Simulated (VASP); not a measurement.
# C (P4/mmm) in VASP: single point with HF

Aim: the single point of C with HF.

Everything below comes from runs of VASP 6.6.1. Logs are shortened: lines on timing, memory, paths and dates and some standing lists are left out, and cuts for length are marked.

**1. The cell of the first run**

Symmetry: P4/mmm, No. 123, tetragonal system. The conventional cell has a = 4.255 Å, b = 4.255 Å, c = 1.282 Å, α = 90.00°, β = 90.00°, γ = 90.00°. C (site symmetry 4/mmm) has 2 C at 1.28 Å within 1.7 Å.

**2. Single point, HF**

File POSCAR:

```
C
1.0
    4.2551700000      0.0000000000      0.0000000000
    0.0000000000      4.2551700000      0.0000000000
    0.0000000000      0.0000000000      1.2822900000
C
1
Direct
    0.5000000000      0.5000000000      0.5000000000
```

File INCAR.step1:

```
SYSTEM = C
PREC = Accurate
ENCUT = 520
EDIFF = 1E-5
ISMEAR = -1
SIGMA = 0.05
LREAL = .FALSE.
LASPH = .TRUE.
NELM = 120
ALGO = Normal
ISIF = 2
LWAVE = .TRUE.
LCHARG = .FALSE.
NBANDS = 8
GGA = PE
GGA_COMPAT = .FALSE.
```

File INCAR.step2:

```
SYSTEM = C
PREC = Accurate
ENCUT = 520
EDIFF = 1E-6
ISMEAR = -1
SIGMA = 0.05
LREAL = .FALSE.
LASPH = .TRUE.
NELM = 120
ALGO = Normal
ISIF = 2
LWAVE = .FALSE.
LCHARG = .FALSE.
GGA = PE
LHFCALC = .TRUE.
AEXX = 1.0
ALDAC = 0.0
AGGAC = 0.0
PRECFOCK = Normal
NBANDS = 8
ISTART = 1
GGA_COMPAT = .FALSE.
```

File KPOINTS:

```
Automatic mesh
0
G
  3 3 10
  0 0 0
```

Potentials or basis: VASP PAW PBE potentials, release 64 (C).

On the command line:

```sh
> cat potpaw_PBE.64/C/POTCAR > POTCAR
> cp INCAR.step1 INCAR
> mpirun -np 1 vasp_std > vasp.out
> cp INCAR.step2 INCAR
> mpirun -np 1 vasp_std > vasp.out
```

OUTCAR:

```text
SYSTEM = C
   PREC = Accurate
   ENCUT = 520
   EDIFF = 1E-6
   ISMEAR = -1
   LREAL = .FALSE.
   LASPH = .TRUE.
   NELM = 120
   ISIF = 2
   GGA = PE
   LHFCALC = .TRUE.
   AEXX = 1.0
   PRECFOCK = Normal
   ISTART = 1

 ion  position               nearest neighbor table
   1  0.500  0.500  0.500-

  LATTYP: Found a simple tetragonal cell.
 ALAT       =     4.2551700000
 C/A-ratio  =     0.3013487123

  Lattice vectors:

 A1 = (   4.2551700000,   0.0000000000,   0.0000000000)
 A2 = (   0.0000000000,   4.2551700000,   0.0000000000)
 A3 = (   0.0000000000,   0.0000000000,   1.2822900000)

Analysis of symmetry for initial positions (statically):
=====================================================================
 Subroutine PRICEL returns:
 Original cell was already a primitive cell.

 Routine SETGRP: Setting up the symmetry group for a
 simple tetragonal supercell.

 Subroutine GETGRP returns: Found 16 space group operations
 (whereof 16 operations were pure point group operations)
 out of a pool of 16 trial point group operations.

The static configuration has the point symmetry D_4h.

Analysis of symmetry for dynamics (positions and initial velocities):
=====================================================================
 Subroutine PRICEL returns:
 Original cell was already a primitive cell.

 Routine SETGRP: Setting up the symmetry group for a
 simple tetragonal supercell.

 Subroutine GETGRP returns: Found 16 space group operations
 (whereof 16 operations were pure point group operations)
 out of a pool of 16 trial point group operations.

The dynamic configuration has the point symmetry D_4h.

 Subroutine INISYM returns: Found 16 space group operations
 (whereof 16 operations are pure point group operations),
 and found     1 'primitive' translations

----------------------------------------------------------------------------------------

                                     Primitive cell

  volume of cell :      23.2177

  direct lattice vectors                    reciprocal lattice vectors
     4.255170000  0.000000000  0.000000000     0.235008237  0.000000000  0.000000000
     0.000000000  4.255170000  0.000000000     0.000000000  0.235008237  0.000000000
     0.000000000  0.000000000  1.282290000     0.000000000  0.000000000  0.779854791

  length of vectors
     4.255170000  4.255170000  1.282290000     0.235008237  0.235008237  0.779854791

  position of ions in fractional coordinates (direct lattice)
     0.500000000  0.500000000  0.500000000

  ion indices of the primitive-cell ions
   primitive index   ion index
                 1           1

----------------------------------------------------------------------------------------

 KPOINTS: Automatic mesh

Automatic generation of k-mesh.
 Grid dimensions read from file:
 generate k-points for:    3    3   10

 Generating k-lattice:

  Cartesian coordinates                     Fractional coordinates (reciprocal lattice)
     0.078336079  0.000000000  0.000000000     0.333333333  0.000000000  0.000000000
     0.000000000  0.078336079  0.000000000     0.000000000  0.333333333  0.000000000
     0.000000000  0.000000000  0.077985479     0.000000000  0.000000000  0.100000000

  Length of vectors
     0.078336079  0.078336079  0.077985479

  Shift w.r.t. Gamma in fractional coordinates (k-lattice)
     0.000000000  0.000000000  0.000000000

 Subroutine IBZKPT returns following result:
 ===========================================

 Found     18 irreducible k-points:

 Following reciprocal coordinates:
            Coordinates               Weight
  0.000000  0.000000  0.000000      1.000000
  0.333333  0.000000  0.000000      4.000000
  0.333333  0.333333  0.000000      4.000000
  0.000000  0.000000  0.100000      2.000000
  0.333333  0.000000  0.100000      8.000000
  0.333333  0.333333  0.100000      8.000000
[... 10 lines left out ...]
  0.333333  0.000000  0.500000      4.000000
  0.333333  0.333333  0.500000      4.000000
   k-points           NKPTS =     18   k-points in BZ     NKDIM =     90   number of bands    NBANDS=      8
   number of dos      NEDOS =    301   number of ions     NIONS =      1
   total plane-waves  NPLWV =  10240
   dimension x,y,z NGX =    32 NGY =   32 NGZ =   10
   dimension x,y,z NGXF=    64 NGYF=   64 NGZF=   20
   ions per type =               1
   NGX,Y,Z   is equivalent  to a cutoff of  12.50, 12.50, 12.96 a.u.
   NGXF,Y,Z  is equivalent  to a cutoff of  25.00, 25.00, 25.93 a.u.
 SYSTEM =  C
   PREC   = accura    normal or accurate (medium, high low for compatibility)
   ISTART =      1    job   : 0-new  1-cont  2-samecut
   ICHARG =      0    charge: 1-file 2-atom 10-const
   ISPIN  =      1    spin polarized calculation?
   LNONCOLLINEAR =      F non collinear calculations
   LSORBIT =      F    spin-orbit coupling
   LASPH  =      T    aspherical Exc in radial PAW
   ENCUT  =  520.0 eV  38.22 Ry    6.18 a.u.   7.91  7.91  2.38*2*pi/ulx,y,z
   NELM   =    120;   NELMIN=  2; NELMDL=  0     # of ELM steps
   EDIFF  = 0.1E-05   stopping-criterion for ELM
   LREAL  =      F    real-space projection
   EDIFFG = 0.1E-04   stopping-criterion for IOM
   NSW    =      0    number of steps for IOM
   IBRION =     -1    ionic relax: 0-MD 1-quasi-New 2-CG
   NFREE  =      0    steps in history (QN), initial steepest desc. (CG)
   ISIF   =      2    stress and relaxation
   ISYM   =      3    0-nonsym 1-usesym 2-fastsym
   POTIM  = 0.5000    time-step for ionic-motion
   TEBEG  =    0.0;   TEEND  =   0.0 temperature during run
   PSTRESS=    0.0 pullay stress
   NELECT =       4.0000    total number of electrons
   NUPDOWN=      -1.0000    fix difference up-down
   EMIN   =  10.00;   EMAX   =-10.00  energy-range for DOS
   EFERMI =   0.00;   METHOD = LEGACY
   ISMEAR =    -1;   SIGMA  =   0.05  broadening in eV -4-tet -1-fermi 0-gaus
   EFERMI_NEDOS =   21; number of points for ismear=-14 and -15
   IALGO  =     38    algorithm
   IMIX   =      1    mixing-type and parameters
     AMIX     =   0.40;   BMIX     =  1.00
     AMIX_MAG =   1.60;   BMIX_MAG =  1.00
  volume/ion in A,a.u.               =      23.22       156.68
  Fermi-wavevector in a.u.,A,eV,Ry     =   0.910937  1.721420 11.290188  0.829805
  Thomas-Fermi vector in A             =   2.035157
   LORBIT       =      0    0 simple, 1 ext, 2 COOP (PROOUT), +10 PAW based schemes
   GGA     = PE    functional components
   LHFCALC =     T    Hartree Fock is set to
   PRECFOCK=normal    Normal, Fast or Accurate (Low or Medium for compatibility)
   ENCUT4O =  -1.0   cutoff for four orbital integrals eV
   NKREDX  =     1    reduce k-point grid by
   NKREDY  =     1    reduce k-point grid by
   NKREDZ  =     1    reduce k-point grid by
   AEXX    =    1.0000 exact exchange contribution
   HFSCREEN=    0.0000 screening length (either q_TF or 0.3 A-1)
   HFSCREENC=   0.0000 screening length for correlation (either q_TF or 0.3 A-1)
   ENCUTFOCK=  -1.0 apply spherical cutoff to Coloumb kernel
   IVDW    =     0    specifies the selected vdW correction
   LEPSILON=     F    determine dielectric tensor
   LRPA    =     F    only Hartree local field effects (RPA)
 non-spin polarized calculation
  energy-cutoff  :      520.00
  volume of cell :       23.22
 maximum number of plane-waves:       639
 NGX is ok and might be reduce to    32

 number of electron       4.0000000 magnetization

 Free energy of the ion-electron system (eV)
  ---------------------------------------------------
  ext. energy  EPLUGINS =         0.00000000
  ---------------------------------------------------
  free energy    TOTEN  =       -14.48811009 eV

  energy without entropy =      -14.48811009  energy(sigma->0) =      -14.48811009

 E-fermi :  -4.6464     XC(G=0):   0.0000

 val. band max:       -5.7865316036   @ k =   0.3333   0.0000   0.2000
 cond. band min:       4.1328827182   @ k =   0.3333   0.0000   0.3000
 fundamental gap:      9.9194143218
 Fermi energy:        -4.6464426801

 k-point     1 :       0.0000    0.0000    0.0000
  band No.  band energies     occupation
      1     -28.0925      2.00000
      2     -11.9397      2.00000
      3     -11.9397      2.00000
      4       4.9773      0.00000
      5       9.8947      0.00000
      6      14.6831      0.00000
      7      14.6831      0.00000
      8      16.5446      0.00000

 k-point     2 :       0.3333    0.0000    0.0000
  band No.  band energies     occupation
      1     -28.0596      2.00000
      2     -12.3495      2.00000
      3     -11.9011      2.00000
      4       6.3995      0.00000
      5       9.1871      0.00000
      6      12.5785      0.00000
      7      13.8496      0.00000
      8      19.1087      0.00000

 k-point     3 :       0.3333    0.3333    0.0000
  band No.  band energies     occupation
      1     -28.0280      2.00000
      2     -12.2984      2.00000
      3     -12.2816      2.00000
      4       6.9799      0.00000
      5      10.0349      0.00000
      6      10.6340      0.00000
      7      17.2711      0.00000
      8      18.1413      0.00000

 k-point     4 :       0.0000    0.0000    0.1000
  band No.  band energies     occupation
      1     -27.3263      2.00000
      2     -10.5078      2.00000
      3     -10.5078      2.00000
      4       5.8259      0.00000
      5      10.8638      0.00000
      6      15.6118      0.00000
      7      15.6118      0.00000
      8      17.5360      0.00000

 k-point     5 :       0.3333    0.0000    0.1000
  band No.  band energies     occupation
      1     -27.2964      2.00000
      2     -10.9266      2.00000
      3     -10.4685      2.00000
      4       7.2754      0.00000
      5      10.1086      0.00000
      6      13.5391      0.00000
      7      14.7433      0.00000
      8      20.0215      0.00000

 k-point     6 :       0.3333    0.3333    0.1000
  band No.  band energies     occupation
      1     -27.2676      2.00000
      2     -10.8740      2.00000
      3     -10.8557      2.00000
      4       7.9071      0.00000
      5      10.9106      0.00000
      6      11.5847      0.00000
      7      17.9745      0.00000
      8      19.0994      0.00000

 k-point     7 :       0.0000    0.0000    0.2000
  band No.  band energies     occupation
      1     -25.1422      2.00000
      2      -5.8277      2.00000
      3      -5.8277      2.00000
      4       8.3569      0.00000
      5      13.7825      0.00000
      6      18.3890      0.00000
      7      18.3890      0.00000
      8      19.6074      0.00000
[... 67 lines left out ...]
 k-point    14 :       0.3333    0.0000    0.4000
  band No.  band energies     occupation
      1     -19.0310      2.00000
      2      12.2449      0.00000
      3      12.7287      0.00000
      4      14.9634      0.00000
      5      21.9477      0.00000
      6      24.5245      0.00000
      7      27.7314      0.00000
      8      28.9715      0.00000

 k-point    15 :       0.3333    0.3333    0.4000
  band No.  band energies     occupation
      1     -19.0265      2.00000
      2      12.3030      0.00000
      3      12.3501      0.00000
      4      15.2732      0.00000
      5      21.9974      0.00000
      6      25.1440      0.00000
      7      25.3577      0.00000
      8      32.0167      0.00000

 k-point    16 :       0.0000    0.0000    0.5000
  band No.  band energies     occupation
      1     -17.7113      2.00000
      2      13.6593      0.00000
      3      18.0536      0.00000
      4      18.0536      0.00000
      5      27.2195      0.00000
      6      28.2644      0.00000
      7      28.2644      0.00000
      8      29.2114      0.00000

 k-point    17 :       0.3333    0.0000    0.5000
  band No.  band energies     occupation
      1     -17.7096      2.00000
      2      13.7454      0.00000
      3      17.8520      0.00000
      4      18.0723      0.00000
      5      25.9534      0.00000
      6      28.4984      0.00000
      7      29.6619      0.00000
      8      29.7417      0.00000

 k-point    18 :       0.3333    0.3333    0.5000
  band No.  band energies     occupation
      1     -17.7077      2.00000
      2      13.8258      0.00000
      3      17.8804      0.00000
      4      17.8868      0.00000
      5      26.2910      0.00000
      6      26.7909      0.00000
      7      30.0079      0.00000
      8      31.3942      0.00000

------------------------ aborting loop because EDIFF is reached ----------------------------------------

  FORCE on cell =-STRESS in cart. coord.  units (eV):
  Direction    XX          YY          ZZ          XY          YZ          ZX
  --------------------------------------------------------------------------------------
  -------------------------------------------------------------------------------------
  Total        0.0137761      0.0137761     -2.6354720      0.0000000     -0.0000000      0.0000000
  in kB        0.9506437      0.9506437   -181.8649059      0.0000000     -0.0000000      0.0000000
  external PRESSURE =     -59.9878729 kB  Pullay stress =       0.0000000 kB

 VOLUME and BASIS-vectors are now :
 -----------------------------------------------------------------------------
  energy-cutoff  :      520.00
  volume of cell :       23.22
      direct lattice vectors                 reciprocal lattice vectors
     4.255170000  0.000000000  0.000000000     0.235008237  0.000000000  0.000000000
     0.000000000  4.255170000  0.000000000     0.000000000  0.235008237  0.000000000
     0.000000000  0.000000000  1.282290000     0.000000000  0.000000000  0.779854791

 POSITION                                       TOTAL-FORCE (eV/Angst)
 -----------------------------------------------------------------------------------
      2.12758      2.12758      0.64114         0.000000      0.000000      0.000000
 -----------------------------------------------------------------------------------
    total drift:                               -0.000000     -0.000000     -0.000000

  FREE ENERGIE OF THE ION-ELECTRON SYSTEM (eV)
  ---------------------------------------------------
  free  energy   TOTEN  =       -14.4881100906 eV

  energy  without entropy=      -14.4881100906  energy(sigma->0) =      -14.48811009
```

It took 2.5 min on 1 thread of Intel Xeon 8481C, shared host; peak memory 0.13 GiB.

What came out:

| Quantity | Value |
| --- | --- |
| Free energy | -14.4881 eV |
| Pressure | -6.0 GPa |
| Band gap on the k mesh | zero (bands 2 and 3 overlap by 26.11 eV) |

Caveat: the k points lie up to 0.49 Å⁻¹ apart, too coarse for converged energies and pressures of a metal; the PAW data sets were made with another functional, which shifts forces and pressure a little.

The gap in the log of VASP goes by the Fermi energy; the results here count the filled bands.